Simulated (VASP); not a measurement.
# Zr2Te3O (P-6m2) in VASP: single point with PBE

Aim: the single point of Zr2Te3O with PBE.

All numbers are computed with VASP 6.6.1; they aren't measurements. Logs are shortened: lines on timing, memory, paths and dates and some standing lists are left out, and cuts for length are marked.

**1. The cell of the first run**

It takes space group P-6m2 (No. 187, hexagonal). The conventional cell has a = 4.944 Å, b = 4.944 Å, c = 6.291 Å, α = 90.00°, β = 90.00°, γ = 120.00°. Within 4.1 Å of Zr (site symmetry 3m) lie 2 Zr at 3.11 to 3.18 Å and 9 Te at 3.25 to 3.27 Å and 3 O at 3.27 Å. Te (site symmetry -6m2) has 3 Te at 2.85 Å and 2 O at 3.15 Å and 6 Zr at 3.25 Å within 3.8 Å. Within 3.8 Å of Te (site symmetry -6m2) lie 3 O at 2.85 Å and 2 Te at 3.15 Å and 6 Zr at 3.27 Å. Te (site symmetry -6m2) has 5 Te at 2.85 to 3.15 Å and 6 Zr at 3.25 Å within 3.8 Å. O (site symmetry -6m2) has 5 Te at 2.85 to 3.15 Å and 6 Zr at 3.27 Å within 3.8 Å.

The cell was generated, and may not be a known phase.

**2. Single point, PBE**

Input file INCAR:

```
ALGO = Normal ; EDIFF = 1E-6
ENCUT = 600 ; GGA = PE
GGA_COMPAT = False ; ISIF = 2
ISMEAR = 0 ; LASPH = True
LCHARG = False ; LREAL = False
LWAVE = False ; NBANDS = 33
NELM = 120 ; PREC = Accurate
SIGMA = 0.15
```

Input file KPOINTS:

```
k-points
0
Gamma
  3 3 2
```

Input file POSCAR:

```
Zr2Te3O
1.0
    4.9444505337      0.0000000000      0.0000000000
   -2.4722252669      4.2820197700      0.0000000000
    0.0000000000      0.0000000000      6.2910344944
Zr Te O
2 3 1
Direct
    0.3333333333      0.6666666667      0.2524589227
    0.3333333333      0.6666666667      0.7475410773
    0.6666666667      0.3333333333      0.5000000000
    0.0000000000      0.0000000000      0.0000000000
    0.0000000000      0.0000000000      0.5000000000
    0.6666666667      0.3333333333      0.0000000000
```

Potentials or basis: VASP PAW PBE potentials, release 64 (Zr_sv, Te, O).

The run is started by

```
cat potpaw_PBE.64/Zr_sv/POTCAR potpaw_PBE.64/Te/POTCAR potpaw_PBE.64/O/POTCAR > POTCAR
mpirun -np 1 vasp_std > vasp.out
```

OUTCAR:

```text
EDIFF = 1E-6
   ENCUT = 600
   GGA = PE
   ISIF = 2
   ISMEAR = 0
   LASPH = True
   LREAL = False
   NELM = 120
   PREC = Accurate

 ion  position               nearest neighbor table
   1  0.333  0.667  0.252-   2 3.11   2 3.18   3 3.25   5 3.25   3 3.25   5 3.25   5 3.25   3 3.25
                             4 3.27   4 3.27   4 3.27
   2  0.333  0.667  0.748-   1 3.11   1 3.18   3 3.25   5 3.25   3 3.25   5 3.25   5 3.25   3 3.25
                             4 3.27   4 3.27   4 3.27
   3  0.667  0.333  0.500-   5 2.85   5 2.85   5 2.85   2 3.25   1 3.25   2 3.25   1 3.25   1 3.25
                             2 3.25
   4  0.000  0.000  0.000-   5 3.15   5 3.15   1 3.27   2 3.27   1 3.27   2 3.27   1 3.27   2 3.27

   5  0.000  0.000  0.500-   3 2.85   3 2.85   3 2.85   4 3.15   4 3.15   1 3.25   2 3.25   1 3.25
                             2 3.25   1 3.25   2 3.25
   6  0.667  0.333  0.000-

  LATTYP: Found a hexagonal cell.
 ALAT       =     4.9444505337
 C/A-ratio  =     1.2723424881

  Lattice vectors:

 A1 = (   4.9444505337,   0.0000000000,   0.0000000000)
 A2 = (  -2.4722252669,   4.2820197700,   0.0000000000)
 A3 = (   0.0000000000,   0.0000000000,   6.2910344944)

Analysis of symmetry for initial positions (statically):
=====================================================================
 Subroutine PRICEL returns:
 Original cell was already a primitive cell.

 Routine SETGRP: Setting up the symmetry group for a
 hexagonal supercell.

 Subroutine GETGRP returns: Found 12 space group operations
 (whereof 12 operations were pure point group operations)
 out of a pool of 24 trial point group operations.

The static configuration has the point symmetry D_3h.

Analysis of symmetry for dynamics (positions and initial velocities):
=====================================================================
 Subroutine PRICEL returns:
 Original cell was already a primitive cell.

 Routine SETGRP: Setting up the symmetry group for a
 hexagonal supercell.

 Subroutine GETGRP returns: Found 12 space group operations
 (whereof 12 operations were pure point group operations)
 out of a pool of 24 trial point group operations.

The dynamic configuration has the point symmetry D_3h.

 Subroutine INISYM returns: Found 12 space group operations
 (whereof 12 operations are pure point group operations),
[... 84 lines left out ...]
   NELM   =    120;   NELMIN=  2; NELMDL= -5     # of ELM steps
   EDIFF  = 0.1E-05   stopping-criterion for ELM
   LREAL  =      F    real-space projection
   EDIFFG = 0.1E-04   stopping-criterion for IOM
   NSW    =      0    number of steps for IOM
   IBRION =     -1    ionic relax: 0-MD 1-quasi-New 2-CG
   NFREE  =      0    steps in history (QN), initial steepest desc. (CG)
   ISIF   =      2    stress and relaxation
   ISYM   =      2    0-nonsym 1-usesym 2-fastsym
   POTIM  = 0.5000    time-step for ionic-motion
   TEBEG  =    0.0;   TEEND  =   0.0 temperature during run
   PSTRESS=    0.0 pullay stress
   NELECT =      48.0000    total number of electrons
   NUPDOWN=      -1.0000    fix difference up-down
   EMIN   =  10.00;   EMAX   =-10.00  energy-range for DOS
   EFERMI =   0.00;   METHOD = LEGACY
   ISMEAR =     0;   SIGMA  =   0.15  broadening in eV -4-tet -1-fermi 0-gaus
   EFERMI_NEDOS =   21; number of points for ismear=-14 and -15
   IALGO  =     38    algorithm
   IMIX   =      4    mixing-type and parameters
     AMIX     =   0.40;   BMIX     =  1.00
     AMIX_MAG =   1.60;   BMIX_MAG =  1.00
  volume/ion in A,a.u.               =      22.20       149.81
  Fermi-wavevector in a.u.,A,eV,Ry     =   1.164999  2.201529 18.466144  1.357223
  Thomas-Fermi vector in A             =   2.301530
   LORBIT       =      0    0 simple, 1 ext, 2 COOP (PROOUT), +10 PAW based schemes
   GGA     = PE    functional components
   LHFCALC =     F    Hartree Fock is set to
   AEXX    =    0.0000 exact exchange contribution
   IVDW    =     0    specifies the selected vdW correction
   LEPSILON=     F    determine dielectric tensor
   LRPA    =     F    only Hartree local field effects (RPA)
 non-spin polarized calculation
 Gauss-broadening in eV      SIGMA  =   0.15
  energy-cutoff  :      600.00
  volume of cell :      133.20
 maximum number of plane-waves:      4488
 NGX is ok and might be reduce to    40

 number of electron      48.0000001 magnetization

 Free energy of the ion-electron system (eV)
  ---------------------------------------------------
  ext. energy  EPLUGINS =         0.00000000
  ---------------------------------------------------
  free energy    TOTEN  =       -31.49207852 eV

  energy without entropy =      -31.45949047  energy(sigma->0) =      -31.47578450

 E-fermi :   8.9623     XC(G=0): -10.6802

 val. band max:        8.9427706813   @ k =   0.3333   0.3333   0.5000
 cond. band min:       8.9640750604   @ k =   0.0000   0.0000   0.5000
 fundamental gap:      0.0213043790
 Fermi energy:         8.9623209936

 k-point     1 :       0.0000    0.0000    0.0000
  band No.  band energies     occupation
      1     -41.1026      2.00000
      2     -41.0466      2.00000
      3     -19.2901      2.00000
      4     -19.1293      2.00000
      5     -19.1293      2.00000
      6     -19.0613      2.00000
[... 205 lines left out ...]
     32      11.1619      0.00000
     33      11.5547      0.00000

------------------------ aborting loop because EDIFF is reached ----------------------------------------

  FORCE on cell =-STRESS in cart. coord.  units (eV):
  Direction    XX          YY          ZZ          XY          YZ          ZX
  --------------------------------------------------------------------------------------
  -------------------------------------------------------------------------------------
  Total        0.1960227      0.1960227      0.0251469     -0.0000000     -0.0000000      0.0000000
  in kB        2.3579147      2.3579147      0.3024872     -0.0000000     -0.0000000      0.0000000
  external PRESSURE =       1.6727722 kB  Pullay stress =       0.0000000 kB

 VOLUME and BASIS-vectors are now :
 -----------------------------------------------------------------------------
  energy-cutoff  :      600.00
  volume of cell :      133.20
      direct lattice vectors                 reciprocal lattice vectors
     4.944450534  0.000000000  0.000000000     0.202246942  0.116767326  0.000000000
    -2.472225267  4.282019770  0.000000000     0.000000000  0.233534653  0.000000000
     0.000000000  0.000000000  6.291034494     0.000000000  0.000000000  0.158956369

 POSITION                                       TOTAL-FORCE (eV/Angst)
 -----------------------------------------------------------------------------------
     -0.00000      2.85468      1.58823        -0.000000      0.000000     -0.004832
     -0.00000      2.85468      4.70281        -0.000000      0.000000      0.004832
      2.47223      1.42734      3.14552        -0.000000      0.000000      0.000000
      0.00000      0.00000      0.00000        -0.000000      0.000000      0.000000
      0.00000      0.00000      3.14552        -0.000000      0.000000      0.000000
      2.47223      1.42734      0.00000         0.000000     -0.000000      0.000000
 -----------------------------------------------------------------------------------
    total drift:                                0.000000     -0.000000     -0.000000

  FREE ENERGIE OF THE ION-ELECTRON SYSTEM (eV)
  ---------------------------------------------------
  free  energy   TOTEN  =       -31.4920785249 eV

  energy  without entropy=      -31.4594904727  energy(sigma->0) =      -31.47578450
```

OSZICAR:

```text
N       E                     dE             d eps       ncg     rms          rms(c)
DAV:   1     0.394934524049E+03    0.39493E+03   -0.24017E+04   396   0.147E+03
DAV:   2    -0.212800082696E+01   -0.39706E+03   -0.38124E+03   467   0.351E+02
DAV:   3    -0.353605285275E+02   -0.33233E+02   -0.32511E+02   632   0.836E+01
DAV:   4    -0.372476597548E+02   -0.18871E+01   -0.18719E+01   598   0.177E+01
DAV:   5    -0.373414974244E+02   -0.93838E-01   -0.93801E-01   543   0.303E+00    0.230E+01
DAV:   6    -0.362467057112E+02    0.10948E+01   -0.31773E+01   468   0.296E+01    0.255E+01
DAV:   7    -0.329786603024E+02    0.32680E+01   -0.27369E+01   506   0.161E+01    0.112E+01
DAV:   8    -0.314729493784E+02    0.15057E+01   -0.34920E+00   484   0.943E+00    0.334E+00
DAV:   9    -0.315394524731E+02   -0.66503E-01   -0.73993E-01   576   0.315E+00    0.294E+00
DAV:  10    -0.314950096544E+02    0.44443E-01   -0.59161E-02   494   0.116E+00    0.179E+00
DAV:  11    -0.315087913549E+02   -0.13782E-01   -0.19319E-02   566   0.805E-01    0.125E+00
DAV:  12    -0.314922877195E+02    0.16504E-01   -0.25815E-02   491   0.857E-01    0.290E-01
DAV:  13    -0.314920397415E+02    0.24798E-03   -0.33258E-03   544   0.217E-01    0.117E-01
DAV:  14    -0.314921030540E+02   -0.63313E-04   -0.17545E-04   517   0.497E-02    0.964E-02
DAV:  15    -0.314921507893E+02   -0.47735E-04   -0.37110E-04   500   0.999E-02    0.920E-02
DAV:  16    -0.314920779283E+02    0.72861E-04   -0.10157E-04   485   0.523E-02    0.171E-02
DAV:  17    -0.314920785249E+02   -0.59655E-06   -0.82928E-06   439   0.122E-02
   1 F= -.31492079E+02 E0= -.31475784E+02  d E =-.325881E-01
```

Wall time 49 s (1 thread of Intel Xeon (Emerald Rapids), shared host); peak memory 0.28 GiB.

Results:

```yaml
Free_energy: -31.4921 eV
Pressure: 0.2 GPa
Largest_force: 0.005 eV/Å
Band_gap_on_the_k_mesh: zero (bands 24 and 25 overlap by 0.61 eV)
```

Forces on the atoms (eV/Å):
```
Zr   0.000  0.000 -0.005
Zr   0.000  0.000  0.005
Te   0.000  0.000  0.000
Te   0.000  0.000  0.000
Te   0.000  0.000  0.000
O    0.000  0.000  0.000
```

Caveat: the k points lie up to 0.50 Å⁻¹ apart, too coarse for converged energies and pressures of a metal; spin-orbit coupling is left out, which moves the levels of the heavy elements.

The gap in the log of VASP goes by the Fermi energy; the results here count the filled bands.